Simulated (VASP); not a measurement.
# Li2O (Fm-3m) in VASP: settings compared

Aim: see how the results for Li2O move with the level of theory and the settings. Levels: PBEsol, PBE. Tasks: single point.

Program: VASP 6.6.1. These are calculated values, not measurements. Logs are shortened: lines on timing, memory, paths and dates and some standing lists are left out, and cuts for length are marked.

### 1 The cell of the first run

It takes space group Fm-3m (No. 225, cubic). The conventional cell has a = 4.770 Å, b = 4.770 Å, c = 4.770 Å, α = 90.00°, β = 90.00°, γ = 90.00°. Within 2.7 Å of Li (site symmetry -43m) lie 4 O at 2.07 Å and 6 Li at 2.39 Å. Within 2.7 Å of O (site symmetry m-3m) lie 8 Li at 2.07 Å.

### 2 Single point, PBEsol (functional PBEsol, strained)

INCAR reads:

```
SYSTEM = Li2O
  PREC = Accurate
  ENCUT = 750
  EDIFF = 1E-6
  ISMEAR = 0
  SIGMA = 0.02
  LREAL = .FALSE.
  LASPH = .TRUE.
  NELM = 120
  ALGO = Normal
  ISIF = 2
  LWAVE = .FALSE.
  LCHARG = .FALSE.
  GGA = PS
  NBANDS = 13
  GGA_COMPAT = .FALSE.
```

KPOINTS reads:

```
regular mesh
0
G
  8 8 8
  0 0 0
```

POSCAR reads:

```
Li2O
1.0
    0.0000000000      2.3850437450      2.3850437450
    2.3850437450      0.0000000000      2.3850437450
    2.3850437450      2.3850437450      0.0000000000
Li O
2 1
Direct
    0.2500000000      0.2500000000      0.2500000000
    0.7500000000      0.7500000000      0.7500000000
    0.0000000000      0.0000000000      0.0000000000
```

Potentials or basis: VASP PAW PBE potentials, release 64 (Li_sv, O).

Run with:

```sh
$ cat potpaw_PBE.64/Li_sv/POTCAR potpaw_PBE.64/O/POTCAR > POTCAR
$ mpirun -np 1 vasp_std > vasp.out
```

OUTCAR:

```text
SYSTEM = Li2O
   PREC = Accurate
   ENCUT = 750
   EDIFF = 1E-6
   ISMEAR = 0
   LREAL = .FALSE.
   LASPH = .TRUE.
   NELM = 120
   ISIF = 2
   GGA = PS

 ion  position               nearest neighbor table
   1  0.250  0.250  0.250-   3 2.07   3 2.07   3 2.07   3 2.07   2 2.39   2 2.39   2 2.39   2 2.39
                             2 2.39   2 2.39
   2  0.750  0.750  0.750-   3 2.07   3 2.07   3 2.07   3 2.07   1 2.39   1 2.39   1 2.39   1 2.39
                             1 2.39   1 2.39
   3  0.000  0.000  0.000-   2 2.07   2 2.07   2 2.07   1 2.07   2 2.07   1 2.07   1 2.07   1 2.07

  LATTYP: Found a face centered cubic cell.
 ALAT       =     4.7700874900

  Lattice vectors:

 A1 = (   0.0000000000,   2.3850437450,   2.3850437450)
 A2 = (   2.3850437450,   0.0000000000,   2.3850437450)
 A3 = (   2.3850437450,   2.3850437450,   0.0000000000)

Analysis of symmetry for initial positions (statically):
=====================================================================
 Subroutine PRICEL returns:
 Original cell was already a primitive cell.

 Routine SETGRP: Setting up the symmetry group for a
 face centered cubic supercell.

 Subroutine GETGRP returns: Found 48 space group operations
 (whereof 48 operations were pure point group operations)
 out of a pool of 48 trial point group operations.

The static configuration has the point symmetry O_h .

Analysis of symmetry for dynamics (positions and initial velocities):
=====================================================================
 Subroutine PRICEL returns:
 Original cell was already a primitive cell.

 Routine SETGRP: Setting up the symmetry group for a
 face centered cubic supercell.

 Subroutine GETGRP returns: Found 48 space group operations
 (whereof 48 operations were pure point group operations)
 out of a pool of 48 trial point group operations.

The dynamic configuration has the point symmetry O_h .

 Subroutine INISYM returns: Found 48 space group operations
 (whereof 48 operations are pure point group operations),
 and found     1 'primitive' translations

----------------------------------------------------------------------------------------

                                     Primitive cell

  volume of cell :      27.1343

  direct lattice vectors                    reciprocal lattice vectors
     0.000000000  2.385043745  2.385043745    -0.209639761  0.209639761  0.209639761
     2.385043745  0.000000000  2.385043745     0.209639761 -0.209639761  0.209639761
     2.385043745  2.385043745  0.000000000     0.209639761  0.209639761 -0.209639761

  length of vectors
     3.372961211  3.372961211  3.372961211     0.363106717  0.363106717  0.363106717

  position of ions in fractional coordinates (direct lattice)
     0.250000000  0.250000000  0.250000000
     0.750000000  0.750000000  0.750000000
     0.000000000  0.000000000  0.000000000

  ion indices of the primitive-cell ions
   primitive index   ion index
                 1           1
                 2           2
                 3           3

----------------------------------------------------------------------------------------

 KPOINTS: regular mesh

Automatic generation of k-mesh.
 Grid dimensions read from file:
 generate k-points for:    8    8    8

 Generating k-lattice:

  Cartesian coordinates                     Fractional coordinates (reciprocal lattice)
    -0.026204970  0.026204970  0.026204970     0.125000000  0.000000000  0.000000000
     0.026204970 -0.026204970  0.026204970     0.000000000  0.125000000  0.000000000
     0.026204970  0.026204970 -0.026204970     0.000000000  0.000000000  0.125000000

  Length of vectors
     0.045388340  0.045388340  0.045388340

  Shift w.r.t. Gamma in fractional coordinates (k-lattice)
     0.000000000  0.000000000  0.000000000

 Subroutine IBZKPT returns following result:
 ===========================================

 Found     29 irreducible k-points:

 Following reciprocal coordinates:
            Coordinates               Weight
  0.000000  0.000000  0.000000      1.000000
  0.125000  0.000000  0.000000      8.000000
  0.250000  0.000000  0.000000      8.000000
  0.375000  0.000000  0.000000      8.000000
  0.500000  0.000000  0.000000      4.000000
  0.125000  0.125000  0.000000      6.000000
[... 16 lines left out ...]
  0.500000  0.250000  0.125000     48.000000
 -0.375000  0.250000  0.125000     24.000000
 [... further k-points ...]
   k-points           NKPTS =     29   k-points in BZ     NKDIM =     29   number of bands    NBANDS=     13
   number of dos      NEDOS =    301   number of ions     NIONS =      3
   total plane-waves  NPLWV =  27000
   dimension x,y,z NGX =    30 NGY =   30 NGZ =   30
   dimension x,y,z NGXF=    60 NGYF=   60 NGZF=   60
   ions per type =               2   1
   NGX,Y,Z   is equivalent  to a cutoff of  14.79, 14.79, 14.79 a.u.
   NGXF,Y,Z  is equivalent  to a cutoff of  29.57, 29.57, 29.57 a.u.
 SYSTEM =  Li2O
   PREC   = accura    normal or accurate (medium, high low for compatibility)
   ISTART =      0    job   : 0-new  1-cont  2-samecut
   ICHARG =      2    charge: 1-file 2-atom 10-const
   ISPIN  =      1    spin polarized calculation?
   LNONCOLLINEAR =      F non collinear calculations
   LSORBIT =      F    spin-orbit coupling
   LASPH  =      T    aspherical Exc in radial PAW
   ENCUT  =  750.0 eV  55.12 Ry    7.42 a.u.   7.53  7.53  7.53*2*pi/ulx,y,z
   NELM   =    120;   NELMIN=  2; NELMDL= -5     # of ELM steps
   EDIFF  = 0.1E-05   stopping-criterion for ELM
   LREAL  =      F    real-space projection
[... 7 lines left out ...]
   TEBEG  =    0.0;   TEEND  =   0.0 temperature during run
   PSTRESS=    0.0 pullay stress
   NELECT =      12.0000    total number of electrons
   NUPDOWN=      -1.0000    fix difference up-down
   EMIN   =  10.00;   EMAX   =-10.00  energy-range for DOS
   EFERMI =   0.00;   METHOD = LEGACY
   ISMEAR =     0;   SIGMA  =   0.02  broadening in eV -4-tet -1-fermi 0-gaus
   EFERMI_NEDOS =   21; number of points for ismear=-14 and -15
   IALGO  =     38    algorithm
   IMIX   =      4    mixing-type and parameters
     AMIX     =   0.40;   BMIX     =  1.00
     AMIX_MAG =   1.60;   BMIX_MAG =  1.00
  volume/ion in A,a.u.               =       9.04        61.04
  Fermi-wavevector in a.u.,A,eV,Ry     =   1.247275  2.357008 21.166516  1.555695
  Thomas-Fermi vector in A             =   2.381415
   LORBIT       =      0    0 simple, 1 ext, 2 COOP (PROOUT), +10 PAW based schemes
   GGA     = PS    functional components
   LHFCALC =     F    Hartree Fock is set to
   AEXX    =    0.0000 exact exchange contribution
   IVDW    =     0    specifies the selected vdW correction
   LEPSILON=     F    determine dielectric tensor
   LRPA    =     F    only Hartree local field effects (RPA)
 non-spin polarized calculation
 Gauss-broadening in eV      SIGMA  =   0.02
  energy-cutoff  :      750.00
  volume of cell :       27.13
 maximum number of plane-waves:      1283
   NGX = 15   NGY = 15   NGZ = 15

 number of electron      12.0000000 magnetization

 Free energy of the ion-electron system (eV)
  ---------------------------------------------------
  ext. energy  EPLUGINS =         0.00000000
  ---------------------------------------------------
  free energy    TOTEN  =       -14.67724255 eV

  energy without entropy =      -14.67724255  energy(sigma->0) =      -14.67724255

 E-fermi :   0.8681     XC(G=0):  -9.5176

 val. band max:        0.7459220606   @ k =   0.0000   0.0000   0.0000
 cond. band min:       5.2356830514   @ k =   0.0000   0.0000   0.0000
 fundamental gap:      4.4897609908
 Fermi energy:         0.8681240451

 k-point     1 :       0.0000    0.0000    0.0000
  band No.  band energies     occupation
      1     -41.7250      2.00000
      2     -41.4685      2.00000
      3     -14.4552      2.00000
      4       0.7459      2.00000
      5       0.7459      2.00000
      6       0.7459      2.00000
      7       5.2357      0.00000
      8      12.0237      0.00000
      9      12.0237      0.00000
     10      12.0237      0.00000
     11      18.6031      0.00000
     12      18.6031      0.00000
     13      18.6031      0.00000

 k-point     2 :       0.1250    0.0000    0.0000
  band No.  band energies     occupation
      1     -41.7138      2.00000
      2     -41.4770      2.00000
      3     -14.4265      2.00000
      4       0.2570      2.00000
      5       0.6813      2.00000
      6       0.6813      2.00000
      7       5.6655      0.00000
      8      11.9849      0.00000
      9      12.2167      0.00000
     10      12.2167      0.00000
     11      17.3896      0.00000
     12      17.3896      0.00000
     13      19.0330      0.00000

 k-point     3 :       0.2500    0.0000    0.0000
  band No.  band energies     occupation
      1     -41.6827      2.00000
      2     -41.5017      2.00000
      3     -14.3541      2.00000
      4      -0.7173      2.00000
      5       0.5344      2.00000
      6       0.5344      2.00000
      7       6.6635      0.00000
      8      11.6426      0.00000
      9      12.4540      0.00000
     10      12.4540      0.00000
     11      16.5638      0.00000
     12      16.5638      0.00000
     13      20.1198      0.00000
[... 305 lines left out ...]
 k-point    23 :       0.5000    0.2500    0.1250
  band No.  band energies     occupation
      1     -41.6262      2.00000
      2     -41.5477      2.00000
      3     -14.2410      2.00000
      4      -1.3166      2.00000
      5      -0.2000      2.00000
      6       0.1608      2.00000
      7       7.6162      0.00000
      8      10.6095      0.00000
      9      12.8972      0.00000
     10      13.3590      0.00000
     11      15.5439      0.00000
     12      18.7678      0.00000
     13      21.7126      0.00000

 k-point    24 :      -0.3750    0.2500    0.1250
  band No.  band energies     occupation
      1     -41.5860      2.00000
      2     -41.5857      2.00000
      3     -14.2146      2.00000
      4      -1.5361      2.00000
      5      -0.1863      2.00000
      6       0.0162      2.00000
      7       8.1475      0.00000
      8      10.0764      0.00000
      9      12.9381      0.00000
     10      13.1643      0.00000
     11      17.1161      0.00000
     12      17.5115      0.00000
     13      22.1922      0.00000

 [... further k-points ...]
[... 5 lines left out ...]
  --------------------------------------------------------------------------------------
  -------------------------------------------------------------------------------------
  Total       -1.3647577     -1.3647577     -1.3647577      0.0000000     -0.0000000     -0.0000000
  in kB      -80.5836776    -80.5836776    -80.5836776      0.0000000     -0.0000000     -0.0000000
  external PRESSURE =     -80.5836776 kB  Pullay stress =       0.0000000 kB

 VOLUME and BASIS-vectors are now :
 -----------------------------------------------------------------------------
  energy-cutoff  :      750.00
  volume of cell :       27.13
      direct lattice vectors                 reciprocal lattice vectors
     0.000000000  2.385043745  2.385043745    -0.209639761  0.209639761  0.209639761
     2.385043745  0.000000000  2.385043745     0.209639761 -0.209639761  0.209639761
     2.385043745  2.385043745  0.000000000     0.209639761  0.209639761 -0.209639761

 POSITION                                       TOTAL-FORCE (eV/Angst)
 -----------------------------------------------------------------------------------
      1.19252      1.19252      1.19252        -0.000000     -0.000000     -0.000000
      3.57757      3.57757      3.57757         0.000000      0.000000      0.000000
      0.00000      0.00000      0.00000        -0.000000      0.000000     -0.000000
 -----------------------------------------------------------------------------------
    total drift:                                0.000000     -0.000000      0.000000

  FREE ENERGIE OF THE ION-ELECTRON SYSTEM (eV)
  ---------------------------------------------------
  free  energy   TOTEN  =       -14.6772425491 eV

  energy  without entropy=      -14.6772425491  energy(sigma->0) =      -14.67724255
```

Run time: 18 s. Hardware: 1 thread of Intel Xeon Platinum 8259CL at 2.50GHz (Skylake/Cascade Lake), shared host; peak memory 0.16 GiB.

Results:

| Property | Result |
| --- | --- |
| Free energy | -14.6772 eV |
| Pressure | -8.1 GPa |
| Band gap on the k mesh | 4.49 eV, direct |

Caveat: the cell differs from its parent crystal (functional PBEsol, strained); the PAW data sets were made with another functional, which shifts forces and pressure a little. A k mesh can miss the band edges.

### 3 Single point, PBE (strained)

INCAR reads:

```
ALGO = Normal
EDIFF = 1E-6
ENCUT = 750
GGA = PE
GGA_COMPAT = F
ISIF = 2
ISMEAR = 0
LASPH = T
LCHARG = F
LREAL = F
LWAVE = F
NBANDS = 13
NELM = 120
PREC = Accurate
SIGMA = 0.02
```

KPOINTS reads:

```
k-points
0
Gamma
  8 8 8
```

POSCAR reads:

```
Li2O
1.0
    0.0000000000      2.3442579750      2.3442579750
    2.3442579750      0.0000000000      2.3442579750
    2.3442579750      2.3442579750      0.0000000000
Li O
2 1
Direct
    0.2500000000      0.2500000000      0.2500000000
    0.7500000000      0.7500000000      0.7500000000
    0.0000000000      0.0000000000      0.0000000000
```

Potentials or basis: VASP PAW PBE potentials, release 64 (Li_sv, O).

Run with:

```sh
$ cat potpaw_PBE.64/Li_sv/POTCAR potpaw_PBE.64/O/POTCAR > POTCAR
$ mpirun -np 1 vasp_std > vasp.out
```

Run time: 15 s. Hardware: 1 thread of Intel Xeon Platinum 8259CL at 2.50GHz (Skylake/Cascade Lake), shared host; peak memory 0.16 GiB.

Results (log left out):

```yaml
Free_energy: -14.3468 eV
Pressure: -3.3 GPa
Band_gap_on_the_k_mesh: 4.89 eV, indirect (least direct gap 4.95 eV)
```

Levels at points of the mesh, in eV from the valence-band top:
```
           k point  band 3  band 4  band 5  band 6  band 7  band 8  band 9  band 10
(0.00, 0.00, 0.00)  -15.38    0.00    0.00    0.00    4.95   11.68   11.68    11.68
(0.50, 0.00, 0.00)  -15.16   -2.66   -0.42   -0.42    8.92    9.38   11.82    11.82
(0.50, 0.50, 0.00)  -15.11   -1.56   -1.31   -1.31    4.89   13.12   13.12    14.14
```

Caveat: the cell differs from its parent crystal (strained).

### 4 Single point, PBE (strained)

INCAR reads:

```
SYSTEM = Li2O
PREC = Accurate
ENCUT = 750
EDIFF = 1E-6
ISMEAR = 0
SIGMA = 0.02
LREAL = .FALSE.
LASPH = .TRUE.
NELM = 120
ALGO = Normal
ISIF = 2
LWAVE = .FALSE.
LCHARG = .FALSE.
GGA = PE
NBANDS = 13
GGA_COMPAT = .FALSE.
```

KPOINTS reads:

```
Automatic mesh
0
G
  8 8 8
  0 0 0
```

POSCAR reads:

```
Li2O
1.0
    0.0000000000      2.3705169900      2.3705169900
    2.3705169900      0.0000000000      2.3705169900
    2.3705169900      2.3705169900      0.0000000000
Li O
2 1
Direct
    0.2500000000      0.2500000000      0.2500000000
    0.7500000000      0.7500000000      0.7500000000
    0.0000000000      0.0000000000      0.0000000000
```

Potentials or basis: VASP PAW PBE potentials, release 64 (Li_sv, O).

Run with:

```sh
$ cat potpaw_PBE.64/Li_sv/POTCAR potpaw_PBE.64/O/POTCAR > POTCAR
$ mpirun -np 1 vasp_std > vasp.out
```

OUTCAR:

```text
SYSTEM = Li2O
   PREC = Accurate
   ENCUT = 750
   EDIFF = 1E-6
   ISMEAR = 0
   LREAL = .FALSE.
   LASPH = .TRUE.
   NELM = 120
   ISIF = 2
   GGA = PE

 ion  position               nearest neighbor table
   1  0.250  0.250  0.250-   3 2.05   3 2.05   3 2.05   3 2.05   2 2.37   2 2.37   2 2.37   2 2.37
                             2 2.37   2 2.37
   2  0.750  0.750  0.750-   3 2.05   3 2.05   3 2.05   3 2.05   1 2.37   1 2.37   1 2.37   1 2.37
                             1 2.37   1 2.37
   3  0.000  0.000  0.000-   2 2.05   2 2.05   2 2.05   1 2.05   1 2.05   1 2.05   2 2.05   1 2.05

  LATTYP: Found a face centered cubic cell.
 ALAT       =     4.7410339800
[... 574 lines left out ...]

 [... further k-points ...]
[... 5 lines left out ...]
  --------------------------------------------------------------------------------------
  -------------------------------------------------------------------------------------
  Total       -0.9067674     -0.9067674     -0.9067674      0.0000000      0.0000000     -0.0000000
  in kB      -54.5314793    -54.5314793    -54.5314793      0.0000000      0.0000000     -0.0000000
  external PRESSURE =     -54.5314793 kB  Pullay stress =       0.0000000 kB

 VOLUME and BASIS-vectors are now :
 -----------------------------------------------------------------------------
  energy-cutoff  :      750.00
  volume of cell :       26.64
      direct lattice vectors                 reciprocal lattice vectors
     0.000000000  2.370516990  2.370516990    -0.210924453  0.210924453  0.210924453
     2.370516990  0.000000000  2.370516990     0.210924453 -0.210924453  0.210924453
     2.370516990  2.370516990  0.000000000     0.210924453  0.210924453 -0.210924453

 POSITION                                       TOTAL-FORCE (eV/Angst)
 -----------------------------------------------------------------------------------
      1.18526      1.18526      1.18526         0.000000     -0.000000      0.000000
      3.55578      3.55578      3.55578        -0.000000      0.000000     -0.000000
      0.00000      0.00000      0.00000        -0.000000     -0.000000     -0.000000
 -----------------------------------------------------------------------------------
    total drift:                                0.000000     -0.000000      0.000000

  FREE ENERGIE OF THE ION-ELECTRON SYSTEM (eV)
  ---------------------------------------------------
  free  energy   TOTEN  =       -14.3246490661 eV

  energy  without entropy=      -14.3246490661  energy(sigma->0) =      -14.32464907
```

stdout:

```text
POSCAR found type information on POSCAR LiO
 POSCAR found :  2 types and       3 ions
 scaLAPACK will be used
 LDA part: xc-table for (Slater+PW92), standard interpolation
 POSCAR, INCAR and KPOINTS ok, starting setup
 FFT: planning ... GRIDC
 FFT: planning ... GRID_SOFT
 FFT: planning ... GRID
 WAVECAR not read
 entering main loop
```

It took 16 s on 1 thread of Intel Xeon Platinum 8259CL at 2.50GHz (Skylake/Cascade Lake), shared host; peak memory 0.16 GiB.

Results:

```yaml
Free_energy: -14.3246 eV
Pressure: -5.5 GPa
Band_gap_on_the_k_mesh: 4.72 eV, direct
```

Caveat: the cell differs from its parent crystal (strained).

### 5 Single point, PBE (strained)

Edit INCAR of step 4 so:

```diff
@@ -12,4 +12,6 @@
 LWAVE = .FALSE.
-LCHARG = .FALSE.
+LCHARG = .TRUE.
 GGA = PE
+LELF = .TRUE.
+LVHAR = .TRUE.
 NBANDS = 13
```

KPOINTS is that of step 4.

POSCAR reads:

```
Li2O
1.0
    0.0000000000      2.3828728150      2.3828728150
    2.3828728150      0.0000000000      2.3828728150
    2.3828728150      2.3828728150      0.0000000000
Li O
2 1
Direct
    0.2500000000      0.2500000000      0.2500000000
    0.7500000000      0.7500000000      0.7500000000
    0.0000000000      0.0000000000      0.0000000000
```

Run with:

```sh
$ cat potpaw_PBE.64/Li_sv/POTCAR potpaw_PBE.64/O/POTCAR > POTCAR
$ mpirun -np 1 vasp_std > vasp.out
```

It took 17 s on 1 thread of Intel Xeon Platinum 8259CL at 2.50GHz (Skylake/Cascade Lake), shared host; peak memory 0.16 GiB.

Results (log left out):

| Item | Value |
| --- | --- |
| Free energy | -14.3102 eV |
| Pressure | -6.3 GPa |
| Band gap on the k mesh | 4.61 eV, direct |

Levels at points of the mesh, in eV from the valence-band top:
| k point | band 2 | band 3 | band 4 | band 5 | band 6 | band 7 | band 8 | band 9 | band 10 | band 11 |
| --- | --- | --- | --- | --- | --- | --- | --- | --- | --- | --- |
| (0.00, 0.00, 0.00) | -42.94 | -15.30 | 0.00 | 0.00 | 0.00 | 4.61 | 11.40 | 11.40 | 11.40 | 18.03 |
| (0.50, 0.00, 0.00) | -43.05 | -15.09 | -2.55 | -0.40 | -0.40 | 8.61 | 8.92 | 11.54 | 11.54 | 16.77 |
| (0.50, 0.50, 0.00) | -43.01 | -15.04 | -1.52 | -1.23 | -1.23 | 4.79 | 12.68 | 12.68 | 13.53 | 14.69 |

Caveat: the cell differs from its parent crystal (strained).

### 6 Overview

| level | cell | gap on the mesh (eV) | pressure (GPa) |
| --- | --- | --- | --- |
| PBEsol | a = 3.373 Å, angles 60.0°, 3 atoms | 4.49 | -8.1 |
| PBE | a = 3.315 Å, angles 60.0°, 3 atoms | 4.89 | -3.3 |
| PBE | a = 3.352 Å, angles 60.0°, 3 atoms | 4.72 | -5.5 |
| PBE | a = 3.370 Å, angles 60.0°, 3 atoms | 4.61 | -6.3 |

Alike in all rows: task single point; potentials or basis VASP PAW PBE potentials, release 64 (Li_sv, O); no spin polarisation; k mesh 8 × 8 × 8; cutoff (eV) 750; smearing gaussian 0.02 eV.

Caveats: the PAW data sets were made with another functional, which shifts forces and pressure a little (some runs).

Absolute energies hang on the potentials; compare differences alone.
